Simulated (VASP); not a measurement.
# Na16F15 (a cell with a defect) in VASP: notebook

Na16F15 (a cell with a defect) is run at these levels: PBE; tasks: relaxation of the atoms, single point.

All numbers are computed with VASP 6.6.1; they aren't measurements. Logs are shortened: lines on timing, memory, paths and dates and some standing lists are left out, and cuts for length are marked.

**1. The cell of the first run**

The cell holds a defect, 31 atoms: a = 8.141 Å, b = 8.141 Å, c = 8.141 Å, α = 109.47°, β = 109.47°, γ = 109.47°.

**2. Relaxation of the atoms, PBE (atoms taken out)**

File INCAR:

```
PREC = Accurate
ENCUT = 520
EDIFF = 1E-6
ISMEAR = 0
SIGMA = 0.01
LREAL = Auto
LASPH = T
NELM = 60
ALGO = Normal
ISIF = 2
LWAVE = F
LCHARG = F
GGA = PE
IBRION = 2
NSW = 65
EDIFFG = -0.025
NELECT = 216.0
KPAR = 2
```

File KPOINTS:

```
Automatic mesh
0
Gamma
  2 2 2
  0.5 0.5 0.5
```

File POSCAR:

```
Na16F15
1.0
   -4.6999823628      4.6999823628      4.6999823628
    4.6999823628     -4.6999823628      4.6999823628
    4.6999823628      4.6999823628     -4.6999823628
Na F
16 15
Direct
    0.0000000000      0.2500000000      0.7500000000
    0.0000000000      0.5000000000      0.5000000000
    0.0000000000      0.7500000000      0.2500000000
    0.2500000000      0.0000000000      0.7500000000
    0.0000000000      0.0000000000      0.0000000000
    0.2500000000      0.2500000000      0.5000000000
    0.2436046421      0.4936046421      0.2500000000
    0.5000000000      0.7500000000      0.7500000000
    0.2436046421      0.7500000000     -0.0063953579
    0.5000000000      0.0063953579      0.5063953579
    0.5000000000      0.2500000000      0.2500000000
    0.7500000000      0.5000000000      0.7500000000
    0.5000000000      0.4936046421     -0.0063953579
    0.7563953579      0.7500000000      0.5063953579
    0.7563953579      0.0063953579      0.2500000000
    0.7500000000      0.2500000000      0.0000000000
    0.5000000000      0.0007416215     -0.0007416215
    0.5000000000      0.2500000000      0.7500000000
    0.7507416215      0.4992583785      0.2500000000
    0.5000000000      0.4992583785      0.5007416215
    0.7507416215      0.7500000000     -0.0007416215
    0.7507416215      0.0007416215      0.7514832431
    0.0000000000      0.2500000000      0.2500000000
    0.7507416215      0.2514832431      0.5007416215
   -0.0014832431      0.4992583785     -0.0007416215
    0.0000000000      0.7500000000      0.7500000000
    0.2492583785      0.0007416215      0.2500000000
    0.0014832431      0.0007416215      0.5007416215
    0.2492583785      0.2485167569     -0.0007416215
    0.2492583785      0.4992583785      0.7485167569
    0.2492583785      0.7500000000      0.5007416215
```

Potentials or basis: VASP PAW PBE potentials, release 64 (Na_pv, F).

Command:

```bash
cat potpaw_PBE.64/Na_pv/POTCAR potpaw_PBE.64/F/POTCAR > POTCAR
mpirun -np 4 vasp_std > vasp.out
```

OUTCAR:

```text
PREC = Accurate
   ENCUT = 520
   EDIFF = 1E-6
   ISMEAR = 0
   LREAL = Auto
   LASPH = T
   NELM = 60
   ISIF = 2
   GGA = PE
   IBRION = 2
   NSW = 65
   EDIFFG = -0.025
   NELECT = 216.0

 ion  position               nearest neighbor table
   1  0.000  0.250  0.750-
   2  0.000  0.500  0.500-  24 2.34  30 2.34  19 2.34  31 2.34
   3  0.000  0.750  0.250-
   4  0.250  0.000  0.750-  28 2.34  29 2.34  17 2.34  31 2.34
   5  0.000  0.000  0.000-  22 2.34  29 2.34  27 2.34  21 2.34
   6  0.250  0.250  0.500-  28 2.34  30 2.34  20 2.34  27 2.34
   7  0.244  0.494  0.250-  23 2.29
   8  0.500  0.750  0.750-
   9  0.244  0.750  0.994-  26 2.29
  10  0.500  0.006  0.506-  18 2.29
  11  0.500  0.250  0.250-
  12  0.750  0.500  0.750-  24 2.34  25 2.34  20 2.34  21 2.34
  13  0.500  0.494  0.994-  18 2.29
  14  0.756  0.750  0.506-  26 2.29
  15  0.756  0.006  0.250-  23 2.29
  16  0.750  0.250  0.000-  22 2.34  25 2.34  17 2.34  19 2.34
  17  0.500  0.001  0.999-   4 2.34  16 2.34
  18  0.500  0.250  0.750-  10 2.29  13 2.29
  19  0.751  0.499  0.250-   2 2.34  16 2.34
  20  0.500  0.499  0.501-   6 2.34  12 2.34
  21  0.751  0.750  0.999-   5 2.34  12 2.34
  22  0.751  0.001  0.751-   5 2.34  16 2.34
  23  0.000  0.250  0.250-   7 2.29  15 2.29
  24  0.751  0.251  0.501-   2 2.34  12 2.34
  25  0.999  0.499  0.999-  12 2.34  16 2.34
  26  0.000  0.750  0.750-   9 2.29  14 2.29
  27  0.249  0.001  0.250-   5 2.34   6 2.34
  28  0.001  0.001  0.501-   4 2.34   6 2.34
  29  0.249  0.249  0.999-   4 2.34   5 2.34
  30  0.249  0.499  0.749-   2 2.34   6 2.34
  31  0.249  0.750  0.501-   2 2.34   4 2.34

  LATTYP: Found a body centered cubic cell.
 ALAT       =     9.3999647256

  Lattice vectors:

 A1 = (  -4.6999823628,   4.6999823628,   4.6999823628)
 A2 = (   4.6999823628,  -4.6999823628,   4.6999823628)
 A3 = (   4.6999823628,   4.6999823628,  -4.6999823628)

Analysis of symmetry for initial positions (statically):
=====================================================================
 Subroutine PRICEL returns:
 Original cell was already a primitive cell.

 Routine SETGRP: Setting up the symmetry group for a
 body centered cubic supercell.

 Subroutine GETGRP returns: Found 48 space group operations
 (whereof  8 operations were pure point group operations)
 out of a pool of 48 trial point group operations.

The static configuration has the point symmetry D_2d.
 The point group associated with its full space group is O_h .

Analysis of symmetry for dynamics (positions and initial velocities):
=====================================================================
 Subroutine PRICEL returns:
 Original cell was already a primitive cell.

 Routine SETGRP: Setting up the symmetry group for a
 body centered cubic supercell.

 Subroutine GETGRP returns: Found 48 space group operations
 (whereof  8 operations were pure point group operations)
 out of a pool of 48 trial point group operations.

The dynamic configuration has the point symmetry D_2d.
 The point group associated with its full space group is O_h .

 Subroutine INISYM returns: Found 48 space group operations
 (whereof  8 operations are pure point group operations),
 and found     1 'primitive' translations

----------------------------------------------------------------------------------------

                                     Primitive cell

  volume of cell :     415.2873

  direct lattice vectors                    reciprocal lattice vectors
    -4.699982363  4.699982363  4.699982363     0.000000000  0.106383378  0.106383378
     4.699982363 -4.699982363  4.699982363     0.106383378  0.000000000  0.106383378
     4.699982363  4.699982363 -4.699982363     0.106383378  0.106383378  0.000000000

  length of vectors
     8.140608247  8.140608247  8.140608247     0.150448816  0.150448816  0.150448816

  position of ions in fractional coordinates (direct lattice)
     0.000000000  0.250000000  0.750000000
     0.000000000  0.500000000  0.500000000
     0.000000000  0.750000000  0.250000000
[... 51 lines left out ...]
   IALGO  =     38    algorithm
   IMIX   =      4    mixing-type and parameters
     AMIX     =   0.40;   BMIX     =  1.00
     AMIX_MAG =   1.60;   BMIX_MAG =  1.00
  volume/ion in A,a.u.               =      13.40        90.40
  Fermi-wavevector in a.u.,A,eV,Ry     =   1.316568  2.487952 23.583665  1.733350
  Thomas-Fermi vector in A             =   2.446671
   LORBIT       =      0    0 simple, 1 ext, 2 COOP (PROOUT), +10 PAW based schemes
   GGA     = PE    functional components
   LHFCALC =     F    Hartree Fock is set to
   AEXX    =    0.0000 exact exchange contribution
   IVDW    =     0    specifies the selected vdW correction
   LEPSILON=     F    determine dielectric tensor
   LRPA    =     F    only Hartree local field effects (RPA)
 conjugate gradient relaxation of ions
 non-spin polarized calculation
 Gauss-broadening in eV      SIGMA  =   0.01
  energy-cutoff  :      520.00
  volume of cell :      415.29
 maximum number of plane-waves:     11205
 NGX is ok and might be reduce to    64

--------------------------------------- Ionic step        1  -------------------------------------------

 number of electron     215.9999698 magnetization

 Free energy of the ion-electron system (eV)
  ---------------------------------------------------
  ext. energy  EPLUGINS =         0.00000000
  ---------------------------------------------------
  free energy    TOTEN  =      -131.35563243 eV

  energy without entropy =     -131.35563243  energy(sigma->0) =     -131.35563243

------------------------ aborting loop because EDIFF is reached ----------------------------------------

  FORCE on cell =-STRESS in cart. coord.  units (eV):
  Direction    XX          YY          ZZ          XY          YZ          ZX
  --------------------------------------------------------------------------------------
  -------------------------------------------------------------------------------------
  Total       -4.8279079     -4.8279079     -4.8279079     -0.0000000     -0.0000000      0.0000000
  in kB      -18.6260549    -18.6260549    -18.6260549     -0.0000000     -0.0000000      0.0000000
  external PRESSURE =     -18.6260549 kB  Pullay stress =       0.0000000 kB
[... 180 lines left out ...]
  energy  without entropy=     -131.8062809832  energy(sigma->0) =     -131.80628098

--------------------------------------- Ionic step        4  -------------------------------------------

 number of electron     215.9999892 magnetization

 Free energy of the ion-electron system (eV)
  ---------------------------------------------------
  ext. energy  EPLUGINS =         0.00000000
  ---------------------------------------------------
  free energy    TOTEN  =      -131.80640706 eV

  energy without entropy =     -131.80640706  energy(sigma->0) =     -131.80640706

 E-fermi :  -2.2785     XC(G=0):  -8.7094

 val. band max:       -2.3289951535   @ k =  -0.2500   0.2500   0.2500
 cond. band min:       3.6000121438   @ k =  -0.2500   0.2500   0.2500
 fundamental gap:      5.9290072973
 Fermi energy:        -2.2785099118

 k-point     1 :       0.2500    0.2500    0.2500
  band No.  band energies     occupation
      1     -22.1139      2.00000
      2     -22.1139      2.00000
      3     -22.1139      2.00000
      4     -21.8722      2.00000
      5     -21.8722      2.00000
      6     -21.8722      2.00000
[... 112 lines left out ...]
    119       8.7529      0.00000
    120       8.8902      0.00000

 k-point     2 :      -0.2500    0.2500    0.2500
  band No.  band energies     occupation
      1     -22.1958      2.00000
      2     -22.1092      2.00000
      3     -22.0238      2.00000
      4     -21.9793      2.00000
      5     -21.9543      2.00000
      6     -21.9543      2.00000
[... 112 lines left out ...]
    119       8.6667      0.00000
    120       9.1353      0.00000
 [bands above 120 left out]

------------------------ aborting loop because EDIFF is reached ----------------------------------------

  FORCE on cell =-STRESS in cart. coord.  units (eV):
  Direction    XX          YY          ZZ          XY          YZ          ZX
  --------------------------------------------------------------------------------------
  -------------------------------------------------------------------------------------
  Total       -3.6484293     -3.6484293     -3.6484293     -0.0000000     -0.0000000     -0.0000000
  in kB      -14.0756300    -14.0756300    -14.0756300     -0.0000000     -0.0000000     -0.0000000
  external PRESSURE =     -14.0756300 kB  Pullay stress =       0.0000000 kB
[... 46 lines left out ...]
  FREE ENERGIE OF THE ION-ELECTRON SYSTEM (eV)
  ---------------------------------------------------
  free  energy   TOTEN  =      -131.8064070555 eV

  energy  without entropy=     -131.8064070555  energy(sigma->0) =     -131.80640706

 reached required accuracy - stopping structural energy minimisation
```

It took 2.9 min on 4 MPI ranks of Intel Xeon Platinum 8488C (Sapphire Rapids), shared host; peak memory 0.4 GiB.

What came out:

* Free energy: -131.8064 eV
* Energy gained by relaxing: 14.5 meV/atom
* Ionic steps: 4
* Largest force after relaxing: 0.015 eV/Å

Forces on the atoms (eV/Å):
```
Na   0.000  0.000  0.000
Na   0.000  0.000  0.000
Na   0.000  0.000  0.000
Na   0.000  0.000  0.000
Na   0.000  0.000  0.000
Na   0.000  0.000  0.000
Na   0.000  0.000  0.014
Na   0.000  0.000  0.000
Na   0.000  0.014  0.000
Na  -0.014  0.000  0.000
Na   0.000  0.000  0.000
Na   0.000  0.000  0.000
Na   0.014  0.000  0.000
Na   0.000 -0.014  0.000
Na   0.000  0.000 -0.014
Na   0.000  0.000  0.000
F    0.000  0.011 -0.011
F    0.000  0.000  0.000
F    0.011 -0.011  0.000
F    0.000 -0.011  0.011
F    0.011  0.000 -0.011
F   -0.011 -0.011  0.000
F    0.000  0.000  0.000
F   -0.011  0.000 -0.011
F    0.000  0.011  0.011
F    0.000  0.000  0.000
F   -0.011  0.011  0.000
F    0.000 -0.011 -0.011
F    0.011  0.000  0.011
F    0.011  0.011  0.000
F   -0.011  0.000  0.011
```

Step by step:
| step | energy change (eV) | largest force (eV/Å) | pressure (GPa) |
| --- | --- | --- | --- |
| 1 | 0.0000 | 0.7680 | -1.86 |
| 2 | -0.2555 | 0.5100 | -1.75 |
| 3 | -0.4506 | 0.0321 | -1.48 |
| 4 | -0.4508 | 0.0151 | -1.41 |

Final structure:
```xyz
31
Lattice="-4.7000 4.7000 4.7000 4.7000 -4.7000 4.7000 4.7000 4.7000 -4.7000" Properties=species:S:1:pos:R:3 pbc="T T T"
Na    4.7000    2.3500   -2.3500
Na    4.7000    0.0000    0.0000
Na    4.7000   -2.3500    2.3500
Na    2.3500    4.7000   -2.3500
Na    0.0000    0.0000    0.0000
Na    2.3500    2.3500    0.0000
Na    2.3500    0.0000    2.1823
Na    4.7000    2.3500    2.3500
Na    7.0500    2.1824    0.0000
Na    0.1676    4.7000    0.0000
Na    0.0000    2.3500    2.3500
Na    2.3500    4.7000    2.3500
Na    4.5323    4.7000    0.0000
Na    2.3500    2.5176    4.7000
Na   -2.3500    4.7000    2.5176
Na   -2.3500    2.3500    4.7000
F     2.3500   -2.3089    7.0089
F     2.3500    4.7000    0.0000
F     0.0411    2.3089    4.7000
F     2.3500    2.3089    2.3911
F     0.0411    0.0000    7.0089
F     4.6589    2.3089    4.7000
F     2.3500    0.0000    0.0000
F    -0.0411    4.7000    2.3089
F     2.3500   -2.3089    2.3911
F     7.0500    0.0000    0.0000
F     4.6589   -2.3089    4.7000
F     2.3500    2.3089    7.0089
F     0.0411    0.0000    2.3911
F     4.7411    2.3911    0.0000
F     4.6589    0.0000    2.3911
```

Levels at points of the mesh, in eV from the Fermi level:
| k point | band 106 | band 107 | band 108 | band 109 | band 110 | band 111 |
| --- | --- | --- | --- | --- | --- | --- |
| (0.25, 0.25, 0.25) | -0.07 | -0.07 | -0.07 | 6.12 | 7.76 | 7.76 |

Caveat: the cell carries a net charge on a neutralising background, which shifts energy and pressure; the cell differs from its parent crystal (atoms taken out); the cell is charged against a uniform background, so pressure and absolute levels hang on convention.

[end of part 1 of 2]
